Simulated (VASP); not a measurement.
# Zr3AlN3 (P6/mmm) in VASP: a series of runs

Zr3AlN3 is run at these levels: PBE; tasks: single point.

All numbers are computed with VASP 6.6.1; they aren't measurements. Logs are shortened: lines on timing, memory, paths and dates and some standing lists are left out, and cuts for length are marked.

### 1 The cell of the first run

It takes space group P6/mmm (No. 191, hexagonal). Conventional cell: a = 6.311 Å, b = 6.311 Å, c = 4.146 Å, α = 90.00°, β = 90.00°, γ = 120.00°. Within 2.7 Å of Zr (site symmetry mmm) lie 2 N at 2.07 Å. Within 4.2 Å of Al (site symmetry 6/mmm) lie 6 Zr at 3.16 Å and 12 N at 3.78 Å and 2 Al at 4.15 Å. N (site symmetry mmm) has 2 Zr at 2.07 Å within 2.7 Å.

The cell was generated, and may not be a known phase.

### 2 Single point, PBE

Contents of INCAR:

```
PREC = Accurate
ENCUT = 600
EDIFF = 1E-6
ISMEAR = 0
SIGMA = 0.15
LREAL = F
LASPH = T
NELM = 120
ALGO = Normal
ISIF = 2
LWAVE = F
LCHARG = F
GGA = PE
NBANDS = 36
GGA_COMPAT = F
```

Contents of KPOINTS:

```
regular mesh
0
Gamma
  3 3 2
```

Contents of POSCAR:

```
Zr3AlN3
1.0
    6.3108095671      0.0000000000      0.0000000000
   -3.1554047836      5.4653214036      0.0000000000
    0.0000000000      0.0000000000      4.1459387690
Zr Al N
3 1 3
Direct
    0.5000000000      0.0000000000      0.5000000000
    0.0000000000      0.5000000000      0.5000000000
    0.5000000000      0.5000000000      0.5000000000
    0.0000000000      0.0000000000      0.5000000000
    0.5000000000      0.0000000000      0.0000000000
    0.0000000000      0.5000000000      0.0000000000
    0.5000000000      0.5000000000      0.0000000000
```

Potentials or basis: VASP PAW PBE potentials, release 64 (Zr_sv, Al, N).

On the command line:

```sh
$ cat potpaw_PBE.64/Zr_sv/POTCAR potpaw_PBE.64/Al/POTCAR potpaw_PBE.64/N/POTCAR > POTCAR
$ mpirun -np 1 vasp_std > vasp.out
```

OUTCAR:

```text
PREC = Accurate
   ENCUT = 600
   EDIFF = 1E-6
   ISMEAR = 0
   LREAL = F
   LASPH = T
   NELM = 120
   ISIF = 2
   GGA = PE

 ion  position               nearest neighbor table
   1  0.500  0.000  0.500-   5 2.07   5 2.07   4 3.16   4 3.16   2 3.16   2 3.16   3 3.16   3 3.16

   2  0.000  0.500  0.500-   6 2.07   6 2.07   3 3.16   3 3.16   1 3.16   1 3.16   4 3.16   4 3.16

   3  0.500  0.500  0.500-   7 2.07   7 2.07   2 3.16   2 3.16   4 3.16   4 3.16   1 3.16   1 3.16

   4  0.000  0.000  0.500-   1 3.16   1 3.16   3 3.16   3 3.16   2 3.16   2 3.16
   5  0.500  0.000  0.000-   1 2.07   1 2.07
   6  0.000  0.500  0.000-   2 2.07   2 2.07
   7  0.500  0.500  0.000-   3 2.07   3 2.07

  LATTYP: Found a hexagonal cell.
 ALAT       =     6.3108095671
 C/A-ratio  =     0.6569583070

  Lattice vectors:

 A1 = (   6.3108095671,   0.0000000000,   0.0000000000)
 A2 = (  -3.1554047836,   5.4653214036,   0.0000000000)
 A3 = (   0.0000000000,   0.0000000000,   4.1459387690)

Analysis of symmetry for initial positions (statically):
=====================================================================
 Subroutine PRICEL returns:
 Original cell was already a primitive cell.

 Routine SETGRP: Setting up the symmetry group for a
 hexagonal supercell.

 Subroutine GETGRP returns: Found 24 space group operations
 (whereof 24 operations were pure point group operations)
 out of a pool of 24 trial point group operations.

The static configuration has the point symmetry D_6h.

Analysis of symmetry for dynamics (positions and initial velocities):
=====================================================================
 Subroutine PRICEL returns:
 Original cell was already a primitive cell.

 Routine SETGRP: Setting up the symmetry group for a
 hexagonal supercell.

 Subroutine GETGRP returns: Found 24 space group operations
 (whereof 24 operations were pure point group operations)
 out of a pool of 24 trial point group operations.

The dynamic configuration has the point symmetry D_6h.

 Subroutine INISYM returns: Found 24 space group operations
 (whereof 24 operations are pure point group operations),
 and found     1 'primitive' translations

----------------------------------------------------------------------------------------

                                     Primitive cell

  volume of cell :     142.9959

  direct lattice vectors                    reciprocal lattice vectors
     6.310809567  0.000000000  0.000000000     0.158458275  0.091485928  0.000000000
    -3.155404784  5.465321404  0.000000000     0.000000000  0.182971856  0.000000000
     0.000000000  0.000000000  4.145938769     0.000000000  0.000000000  0.241199896

  length of vectors
     6.310809567  6.310809567  4.145938769     0.182971856  0.182971856  0.241199896

  position of ions in fractional coordinates (direct lattice)
     0.500000000  0.000000000  0.500000000
     0.000000000  0.500000000  0.500000000
     0.500000000  0.500000000  0.500000000
     0.000000000  0.000000000  0.500000000
     0.500000000  0.000000000  0.000000000
     0.000000000  0.500000000  0.000000000
     0.500000000  0.500000000  0.000000000

  ion indices of the primitive-cell ions
   primitive index   ion index
                 1           1
                 2           2
                 3           3
                 4           4
                 5           5
                 6           6
                 7           7

----------------------------------------------------------------------------------------

 KPOINTS: regular mesh

Automatic generation of k-mesh.
 Grid dimensions read from file:
 generate k-points for:    3    3    2

 Generating k-lattice:

  Cartesian coordinates                     Fractional coordinates (reciprocal lattice)
     0.052819425  0.030495309  0.000000000     0.333333333  0.000000000  0.000000000
     0.000000000  0.060990619  0.000000000     0.000000000  0.333333333  0.000000000
     0.000000000  0.000000000  0.120599948     0.000000000  0.000000000  0.500000000

  Length of vectors
     0.060990619  0.060990619  0.120599948

  Shift w.r.t. Gamma in fractional coordinates (k-lattice)
     0.000000000  0.000000000  0.000000000

 Subroutine IBZKPT returns following result:
 ===========================================

 Found      6 irreducible k-points:

 Following reciprocal coordinates:
            Coordinates               Weight
  0.000000  0.000000  0.000000      1.000000
  0.333333  0.000000  0.000000      6.000000
  0.333333  0.333333  0.000000      2.000000
  0.000000  0.000000  0.500000      1.000000
  0.333333  0.000000  0.500000      6.000000
  0.333333  0.333333  0.500000      2.000000
   k-points           NKPTS =      6   k-points in BZ     NKDIM =      6   number of bands    NBANDS=     36
   number of dos      NEDOS =    301   number of ions     NIONS =      7
   total plane-waves  NPLWV =  90000
   dimension x,y,z NGX =    50 NGY =   50 NGZ =   36
   dimension x,y,z NGXF=   100 NGYF=  100 NGZF=   72
   ions per type =               3   1   3
   NGX,Y,Z   is equivalent  to a cutoff of  13.17, 13.17, 14.44 a.u.
   NGXF,Y,Z  is equivalent  to a cutoff of  26.34, 26.34, 28.87 a.u.
 SYSTEM =  unknown system
   PREC   = accura    normal or accurate (medium, high low for compatibility)
   ISTART =      0    job   : 0-new  1-cont  2-samecut
   ICHARG =      2    charge: 1-file 2-atom 10-const
   ISPIN  =      1    spin polarized calculation?
   LNONCOLLINEAR =      F non collinear calculations
   LSORBIT =      F    spin-orbit coupling
   LASPH  =      T    aspherical Exc in radial PAW
   ENCUT  =  600.0 eV  44.10 Ry    6.64 a.u.  12.60 12.60  8.28*2*pi/ulx,y,z
   NELM   =    120;   NELMIN=  2; NELMDL= -5     # of ELM steps
   EDIFF  = 0.1E-05   stopping-criterion for ELM
   LREAL  =      F    real-space projection
   EDIFFG = 0.1E-04   stopping-criterion for IOM
   NSW    =      0    number of steps for IOM
   IBRION =     -1    ionic relax: 0-MD 1-quasi-New 2-CG
   NFREE  =      0    steps in history (QN), initial steepest desc. (CG)
   ISIF   =      2    stress and relaxation
   ISYM   =      2    0-nonsym 1-usesym 2-fastsym
   POTIM  = 0.5000    time-step for ionic-motion
   TEBEG  =    0.0;   TEEND  =   0.0 temperature during run
   PSTRESS=    0.0 pullay stress
   NELECT =      54.0000    total number of electrons
   NUPDOWN=      -1.0000    fix difference up-down
   EMIN   =  10.00;   EMAX   =-10.00  energy-range for DOS
   EFERMI =   0.00;   METHOD = LEGACY
   ISMEAR =     0;   SIGMA  =   0.15  broadening in eV -4-tet -1-fermi 0-gaus
   EFERMI_NEDOS =   21; number of points for ismear=-14 and -15
   IALGO  =     38    algorithm
   IMIX   =      4    mixing-type and parameters
     AMIX     =   0.40;   BMIX     =  1.00
     AMIX_MAG =   1.60;   BMIX_MAG =  1.00
  volume/ion in A,a.u.               =      20.43       137.85
  Fermi-wavevector in a.u.,A,eV,Ry     =   1.183309  2.236130 19.051155  1.400220
  Thomas-Fermi vector in A             =   2.319546
   LORBIT       =      0    0 simple, 1 ext, 2 COOP (PROOUT), +10 PAW based schemes
   GGA     = PE    functional components
   LHFCALC =     F    Hartree Fock is set to
   AEXX    =    0.0000 exact exchange contribution
   IVDW    =     0    specifies the selected vdW correction
   LEPSILON=     F    determine dielectric tensor
   LRPA    =     F    only Hartree local field effects (RPA)
 non-spin polarized calculation
 Gauss-broadening in eV      SIGMA  =   0.15
  energy-cutoff  :      600.00
  volume of cell :      143.00
 maximum number of plane-waves:      4817
 NGX is ok and might be reduce to    50

 number of electron      54.0000001 magnetization

 Free energy of the ion-electron system (eV)
  ---------------------------------------------------
  ext. energy  EPLUGINS =         0.00000000
  ---------------------------------------------------
  free energy    TOTEN  =       -49.43099043 eV

  energy without entropy =      -49.32856379  energy(sigma->0) =      -49.37977711

 E-fermi :   4.6867     XC(G=0):  -9.6155

 val. band max:        4.6825621438   @ k =   0.0000   0.0000   0.0000
 cond. band min:       4.8155463206   @ k =   0.3333   0.0000   0.0000
 fundamental gap:      0.1329841768
 Fermi energy:         4.6866692576

 k-point     1 :       0.0000    0.0000    0.0000
  band No.  band energies     occupation
      1     -43.9708      2.00000
      2     -43.8867      2.00000
      3     -43.8867      2.00000
      4     -22.4935      2.00000
      5     -22.2414      2.00000
      6     -22.2414      2.00000
[... 28 lines left out ...]
     35       7.2802      0.00000
     36       7.6439      0.00000

 k-point     2 :       0.3333    0.0000    0.0000
  band No.  band energies     occupation
      1     -43.9531      2.00000
      2     -43.9046      2.00000
      3     -43.8867      2.00000
      4     -22.3771      2.00000
      5     -22.1970      2.00000
      6     -22.1434      2.00000
[... 28 lines left out ...]
     35       7.2297      0.00000
     36       7.3347      0.00000

 k-point     3 :       0.3333    0.3333    0.0000
  band No.  band energies     occupation
      1     -43.9289      2.00000
      2     -43.9289      2.00000
      3     -43.8867      2.00000
      4     -22.2128      2.00000
      5     -22.2128      2.00000
      6     -22.1577      2.00000
[... 28 lines left out ...]
     35       7.0054      0.00000
     36       7.1380      0.00000

 k-point     4 :       0.0000    0.0000    0.5000
  band No.  band energies     occupation
      1     -43.9682      2.00000
      2     -43.8843      2.00000
      3     -43.8843      2.00000
      4     -22.4850      2.00000
      5     -22.2341      2.00000
      6     -22.2341      2.00000
[... 28 lines left out ...]
     35       8.5199      0.00000
     36       8.9614      0.00000

 k-point     5 :       0.3333    0.0000    0.5000
  band No.  band energies     occupation
      1     -43.9506      2.00000
      2     -43.9022      2.00000
      3     -43.8843      2.00000
      4     -22.3691      2.00000
      5     -22.1899      2.00000
      6     -22.1366      2.00000
[... 28 lines left out ...]
     35       9.1761      0.00000
     36       9.4624      0.00000

 k-point     6 :       0.3333    0.3333    0.5000
  band No.  band energies     occupation
      1     -43.9265      2.00000
      2     -43.9265      2.00000
      3     -43.8844      2.00000
      4     -22.2057      2.00000
      5     -22.2057      2.00000
      6     -22.1507      2.00000
[... 28 lines left out ...]
     35       9.4890      0.00000
     36       9.4893      0.00000

------------------------ aborting loop because EDIFF is reached ----------------------------------------

  FORCE on cell =-STRESS in cart. coord.  units (eV):
  Direction    XX          YY          ZZ          XY          YZ          ZX
  --------------------------------------------------------------------------------------
  -------------------------------------------------------------------------------------
  Total        0.3903639      0.3903639      0.5653215     -0.0000000     -0.0000000      0.0000000
  in kB        4.3737763      4.3737763      6.3340633     -0.0000000     -0.0000000      0.0000000
  external PRESSURE =       5.0272053 kB  Pullay stress =       0.0000000 kB

 VOLUME and BASIS-vectors are now :
 -----------------------------------------------------------------------------
  energy-cutoff  :      600.00
  volume of cell :      143.00
      direct lattice vectors                 reciprocal lattice vectors
     6.310809567  0.000000000  0.000000000     0.158458275  0.091485928  0.000000000
    -3.155404784  5.465321404  0.000000000     0.000000000  0.182971856  0.000000000
     0.000000000  0.000000000  4.145938769     0.000000000  0.000000000  0.241199896

 POSITION                                       TOTAL-FORCE (eV/Angst)
 -----------------------------------------------------------------------------------
      3.15540      0.00000      2.07297         0.000000      0.000000      0.000000
     -1.57770      2.73266      2.07297         0.000000      0.000000      0.000000
      1.57770      2.73266      2.07297        -0.000000      0.000000      0.000000
      0.00000      0.00000      2.07297         0.000000      0.000000      0.000000
      3.15540      0.00000      0.00000         0.000000      0.000000      0.000000
     -1.57770      2.73266      0.00000         0.000000      0.000000      0.000000
      1.57770      2.73266      0.00000        -0.000000      0.000000      0.000000
 -----------------------------------------------------------------------------------
    total drift:                               -0.000000      0.000000      0.000000

  FREE ENERGIE OF THE ION-ELECTRON SYSTEM (eV)
  ---------------------------------------------------
  free  energy   TOTEN  =       -49.4309904292 eV

  energy  without entropy=      -49.3285637909  energy(sigma->0) =      -49.37977711
```

Wall time 62 s (1 thread of Intel Xeon (Emerald Rapids), shared host); peak memory 0.29 GiB.

Results:

```yaml
Free_energy: -49.4310 eV
Pressure: 0.5 GPa
Band_gap_on_the_k_mesh: zero (bands 27 and 28 overlap by 1.04 eV)
```

Levels at points of the mesh, in eV from the Fermi level:
```tsv
k point	band 25	band 26	band 27	band 28	band 29	band 30
(0.00, 0.00, 0.00)	-0.03	0.00	0.25	0.30	0.30	1.12
(0.00, 0.00, 0.50)	-0.79	-0.79	-0.79	-0.79	0.35	0.66
```

Caveat: the k points lie up to 0.76 Å⁻¹ apart, too coarse for converged energies and pressures of a metal.

### 3 Single point, PBE

This run uses another cell than the first one, of 19.47 Å³/atom.

INCAR is that of step 2.

Contents of KPOINTS:

```
regular mesh
0
Gamma
  4 4 2
```

Contents of POSCAR:

```
Zr3AlN3
1.0
    3.8621610368      0.0000000000      0.0000000000
   -1.9310805184      3.3447295714      0.0000000000
    0.0000000000      0.0000000000     10.5510801472
Zr Al N
3 1 3
Direct
    0.0000000000      0.0000000000      0.2501573286
    0.0000000000      0.0000000000      0.7498426714
    0.0000000000      0.0000000000      0.5000000000
    0.0000000000      0.0000000000      0.0000000000
    0.5000000000      0.0000000000      0.0000000000
    0.0000000000      0.5000000000      0.0000000000
    0.5000000000      0.5000000000      0.0000000000
```

Potentials or basis: VASP PAW PBE potentials, release 64 (Zr_sv, Al, N).

On the command line:

```sh
$ cat potpaw_PBE.64/Zr_sv/POTCAR potpaw_PBE.64/Al/POTCAR potpaw_PBE.64/N/POTCAR > POTCAR
$ mpirun -np 1 vasp_std > vasp.out
```

It took 85 s on 1 thread of Intel Xeon 8481C, shared host; peak memory 0.29 GiB.

The run converged. Its results:

| Property | Result |
| --- | --- |
| Free energy | -41.4501 eV |
| Pressure | 0.2 GPa |
| Largest force | 0.010 eV/Å |
| Band gap on the k mesh | zero (bands 27 and 28 overlap by 0.36 eV) |

Forces in eV/Å, atoms in the order of the input:
```
Zr   0.000  0.000 -0.010
Zr   0.000  0.000  0.010
Zr   0.000  0.000  0.000
Al   0.000  0.000  0.000
N    0.000  0.000  0.000
N    0.000  0.000  0.000
N    0.000  0.000  0.000
```

Stress tensor (GPa, compression positive):
```
-0.07  0.00  0.00
 0.00 -0.07  0.00
 0.00  0.00  0.66
```

Levels at points of the mesh, in eV from the Fermi level:
```tsv
k point	band 23	band 24	band 25	band 26	band 27	band 28	band 29	band 30	band 31	band 32
(0.00, 0.00, 0.00)	-1.06	-0.35	-0.35	0.19	0.19	0.49	0.49	0.65	1.24	1.25
(0.50, 0.00, 0.00)	-1.35	-1.01	-0.74	-0.66	-0.61	0.02	0.25	0.26	0.80	1.10
(0.00, 0.00, 0.50)	-0.80	-0.38	-0.38	-0.36	0.30	0.30	0.77	0.77	0.85	0.85
(0.50, 0.00, 0.50)	-1.16	-1.12	-0.89	-0.89	-0.64	-0.06	0.01	0.51	0.79	1.20
```

Caveat: the k points lie up to 0.47 Å⁻¹ apart.

### 4 Single point, PBE

This run uses another cell than the first one, of 14.94 Å³/atom.

Contents of INCAR:

```
ALGO = Normal ; EDIFF = 1E-6
ENCUT = 600 ; GGA = PE
GGA_COMPAT = False ; ISIF = 2
ISMEAR = 0 ; LASPH = True
LCHARG = True ; LELF = True
LREAL = False ; LVHAR = True
LWAVE = False ; NBANDS = 36
NELM = 120 ; PREC = Accurate
SIGMA = 0.15
```

Contents of KPOINTS:

```
k-points
0
Gamma
  3 3 2
```

Contents of POSCAR:

```
Zr3AlN3
1.0
    5.2075198090     -0.0000000035      0.0000000000
   -2.6037599015      4.5098444471      0.0000000000
    0.0000000000      0.0000000000      4.4543402609
Zr Al N
3 1 3
Direct
    0.0000000000      0.0000000000      0.5000000000
    0.3333333333      0.6666666667      0.5000000000
    0.6666666667      0.3333333333      0.5000000000
    0.0000000000      0.0000000000      0.0000000000
    0.5000000000      0.0000000000      0.0000000000
    0.0000000000      0.5000000000      0.0000000000
    0.5000000000      0.5000000000      0.0000000000
```

On the command line:

```sh
$ cat potpaw_PBE.64/Zr_sv/POTCAR potpaw_PBE.64/Al/POTCAR potpaw_PBE.64/N/POTCAR > POTCAR
$ mpirun -np 1 vasp_std > vasp.out
```

It took 41 s on 1 thread of Intel Xeon 8481C, shared host; peak memory 0.25 GiB.

It converged, with:

| Quantity | Value |
| --- | --- |
| Free energy | -45.1730 eV |
| Pressure | 0.0 GPa |
| Band gap on the k mesh | zero (bands 27 and 28 overlap by 0.90 eV) |

Levels at points of the mesh, in eV from the Fermi level:
| k point | band 24 | band 25 | band 26 | band 27 | band 28 | band 29 |
| --- | --- | --- | --- | --- | --- | --- |
| (0.00, 0.00, 0.00) | -0.29 | -0.29 | 0.32 | 0.61 | 0.61 | 0.78 |
| (0.00, 0.00, 0.50) | -0.36 | 0.04 | 0.04 | 0.36 | 0.74 | 0.74 |

Caveat: the k points lie up to 0.71 Å⁻¹ apart, too coarse for converged energies and pressures of a metal.

### 5 The runs side by side

| cell | k mesh | gap on the mesh (eV) | pressure (GPa) |
| --- | --- | --- | --- |
| a = 6.311, b = 6.311, c = 4.146 Å, angles 90.0, 90.0, 120.0°, 7 atoms, atomic positions A | 3 × 3 × 2 | none | 0.5 |
| a = 3.862, b = 3.862, c = 10.551 Å, angles 90.0, 90.0, 120.0°, 7 atoms, atomic positions B | 4 × 4 × 2 | none | 0.2 |
| a = 5.208, b = 5.208, c = 4.454 Å, angles 90.0, 90.0, 120.0°, 7 atoms, atomic positions C | 3 × 3 × 2 | none | 0.0 |

Alike in all rows: task single point; level PBE; potentials or basis VASP PAW PBE potentials, release 64 (Zr_sv, Al, N); no spin polarisation; cutoff (eV) 600; smearing gaussian 0.15 eV.

Caveats: all runs use coarse meshes.

Total energies depend on the potentials used, so only differences within one code and one set of settings carry meaning.

The gap in the log of VASP goes by the Fermi energy; the results here count the filled bands.